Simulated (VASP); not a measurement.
Write the native input for VASP 6.6.1 that does the following.

```yaml
Task: single point
Functional: PBEsol
Potentials_or_basis: VASP PAW PBE potentials, release 64 (Ga_d, Sb)
Cutoff: 500 eV
k_mesh: 10 × 10 × 10
Occupations: gaussian, width 0.1 eV
Spin: no spin polarisation
Dipole_correction: no
Further_INCAR_settings: ALGO = Normal; EDIFF = 1e-06; NBANDS = 16
```

The structure of GaSb lies in POSCAR:

```
GaSb
1.0
   -0.0244471592      3.0620066952      3.0864538544
    3.0620066952     -0.0244471592      3.0864538544
    3.0375595359      3.0375595359      0.0000000000
Ga Sb
1 1
Direct
   -0.0011379686     -0.0011379686      0.0011379686
    0.2511379686      0.2511379686      0.2488620314
```

This cell differs from its parent crystal: strained cell.

One way to write it, as run:

INCAR

```
ALGO = Normal
EDIFF = 1E-6
ENCUT = 500
GGA = PS
GGA_COMPAT = F
ISIF = 2
ISMEAR = 0
LASPH = T
LCHARG = T
LELF = T
LREAL = F
LVHAR = T
LWAVE = F
NBANDS = 16
NELM = 120
PREC = Accurate
SIGMA = 0.1
```

KPOINTS

```
k-points
0
Gamma
  10 10 10
```

Potentials or basis: VASP PAW PBE potentials, release 64 (Ga_d, Sb).

Run with:

```console
$ cat potpaw_PBE.64/Ga_d/POTCAR potpaw_PBE.64/Sb/POTCAR > POTCAR
$ mpirun -np 1 vasp_std > vasp.out
```

It gave:

```yaml
Pressure: -0.6 GPa
Band_gap_on_the_k_mesh: 0.09 eV
```

Caveat: the cell differs from its parent crystal (strained cell); semilocal functionals underestimate gaps, and a narrow one can read as zero; the PAW data sets were made with another functional, which shifts forces and pressure a little; spin-orbit coupling is left out, which moves the levels of the heavy elements.

Run time: 100 s on 1 thread of Intel Xeon 8481C, with other jobs on the host, peak memory 0.29 GiB.
